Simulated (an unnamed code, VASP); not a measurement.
## Two plane-wave programs on Mg

The input INCAR:

```
SYSTEM = Mg
PREC     = Accurate       ! precision mode
ENCUT    = 600            ! plane-wave cutoff, eV
EDIFF    = 1E-6           ! SCF threshold, eV
ISMEAR   = 0              ! smearing method
SIGMA    = 0.1            ! smearing width, eV
LREAL    = .FALSE.        ! projectors in reciprocal space
LASPH    = .TRUE.         ! aspherical terms in the spheres
NELM     = 100            ! most SCF steps
ALGO     = Normal         ! electronic algorithm
ISIF     = 3              ! what is computed and relaxed
LWAVE    = .FALSE.        ! write WAVECAR
LCHARG   = .FALSE.        ! write CHGCAR
GGA      = PE             ! functional
IBRION   = 2              ! ionic algorithm
NSW      = 90             ! ionic steps
EDIFFG   = -0.04          ! ionic threshold
```

The input KPOINTS:

```
regular mesh
0
G
  6 6 6
  0 0 0
```

File POSCAR:

```
Mg
1.0
    4.4948588000      0.0000000000      0.0000000000
   -2.2474294000      3.8926619100      0.0000000000
    0.0000000000      0.0000000000      2.7245897600
Mg
2
Direct
    0.3333333300      0.6666666700      0.0000000000
    0.6666666700      0.3333333300      0.0000000000
```

Input for the unnamed code:

```yaml
crystal:
  lattice:
    - [4.4948588, 0.0, 0.0]
    - [-2.2474294, 3.89266191, 0.0]
    - [0.0, 0.0, 2.72458976]
  atoms:
    - { symbol: Mg, position: [0.33333333, 0.66666667, 0.0] }
    - { symbol: Mg, position: [0.66666667, 0.33333333, 0.0] }
basis:
  ecutwfc: 420
kpoints:
  mp_grid: { grid: [6, 6, 6] }
hamiltonian:
  xc: pbe
scf:
  occupations: { method: gaussian, width: 0.1 }
  lower_state_search: "off"
output:
  forces: true
  stress: true
  eigenvalues: true
relax:
  adjacent_minimum: "off"
  f_tol: 0.04
  max_steps: 70
  cell: { stress_tol: 0.4 }
```

Alike in both runs: task relaxation of cell and atoms; functional PBE; k mesh 6 × 6 × 6; occupations gaussian, width 0.1 eV; no spin polarisation.

|  | VASP | unnamed code |
| --- | --- | --- |
| version | VASP 6.6.1 | unnamed code |
| potentials or method | VASP PAW PBE potentials, release 64 (Mg), cutoff 600 eV | scalar-relativistic, plane waves, PAW |
| valence electrons in the cell | 4 | 20 |

The unnamed code gave:

```
gap on the k mesh at the Fermi level, each at its own relaxed structure (eV) : none
relaxed volume (Å³/atom)                                                     : 33.86
relaxed cell length with the largest relative difference (Å)                 : 5.159
```

**Question.** What did VASP give for the same quantities?

**Answer.** gap on the k mesh at the Fermi level, each at its own relaxed structure (eV): none; relaxed volume (Å³/atom): 34.39; relaxed cell length with the largest relative difference (Å): 5.186.

A gap of «none» marks a metal or a gap that the smearing closes. VASP's potentials hold 4 valence electrons a cell and the unnamed code's 20, so a difference there can come from the potentials and not from the codes.

The k mesh is coarse, so the values compare programs but aren't converged. Noted on VASP's run: the volume moved by over 15 %.

Run times:

- unnamed code: 12 s of wall time on 1 thread of an Intel Xeon at 2.5 GHz (Skylake/Cascade Lake), started by `dft run input.yaml --threads 1 --pin off --max-ram 2560MiB --backend cpu --events-out ev --progress --plain --runs-dir out`.

Each time is that of a single run on a shared host, so it is rough. The unnamed code's time covers its whole relaxation, of 6 steps. The unnamed code was a development build.
